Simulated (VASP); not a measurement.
Wanted: the native input for a VASP 6.6.1 run.

* Task: single point
* Functional: PBE
* Potentials or basis: VASP PAW PBE potentials, release 64 (Si, C)
* Cutoff: 600 eV
* k mesh: 4 × 4 × 4
* Occupations: gaussian, width 0.2 eV
* Spin: no spin polarisation
* Dipole correction: no
* Further INCAR settings: ALGO = Normal; EDIFF = 1e-06; NBANDS = 23

The structure of Si3C4 lies in POSCAR:

```
Si3C4
1.0
    4.4218589971      0.0000000000      0.0000000000
    0.0000000000      4.4218589971      0.0000000000
    0.0000000000      0.0000000000      4.4218589971
Si C
3 4
Direct
    0.5000000000      0.0000000000      0.5000000000
    0.0000000000      0.5000000000      0.5000000000
    0.5000000000      0.5000000000      0.0000000000
    0.7263973430      0.7263973430      0.2736026570
    0.2736026570      0.2736026570      0.2736026570
    0.7263973430      0.2736026570      0.7263973430
    0.2736026570      0.7263973430      0.7263973430
```

These files were run (other wordings do the same):

INCAR

```
PREC     = Accurate       # precision mode
ENCUT    = 600            # plane-wave cutoff, eV
EDIFF    = 1E-6           # SCF threshold, eV
ISMEAR   = 0              # smearing method
SIGMA    = 0.2            # smearing width, eV
LREAL    = False          # projectors in reciprocal space
LASPH    = True           # aspherical terms in the spheres
NELM     = 120            # most SCF steps
ALGO     = Normal         # electronic algorithm
ISIF     = 2              # what is computed and relaxed
LWAVE    = False          # write WAVECAR
LCHARG   = False          # write CHGCAR
GGA      = PE             # functional
NBANDS   = 23             # bands
GGA_COMPAT= False
```

KPOINTS

```
Automatic mesh
0
Gamma
  4 4 4
```

Potentials or basis: VASP PAW PBE potentials, release 64 (Si, C).

The run is started by

```sh
$ cat potpaw_PBE.64/Si/POTCAR potpaw_PBE.64/C/POTCAR > POTCAR
$ mpirun -np 1 vasp_std > vasp.out
```

Results of the run:

```
Pressure               : -0.4 GPa
Band gap on the k mesh : zero (bands 14 and 15 overlap by 0.51 eV)
```

Caveat: semilocal functionals underestimate gaps, and a narrow one can read as zero.

Run time: 29 s on 1 thread of Intel(R) Xeon(R) Processor (Emerald Rapids), on a shared host, peak memory 0.2 GiB.
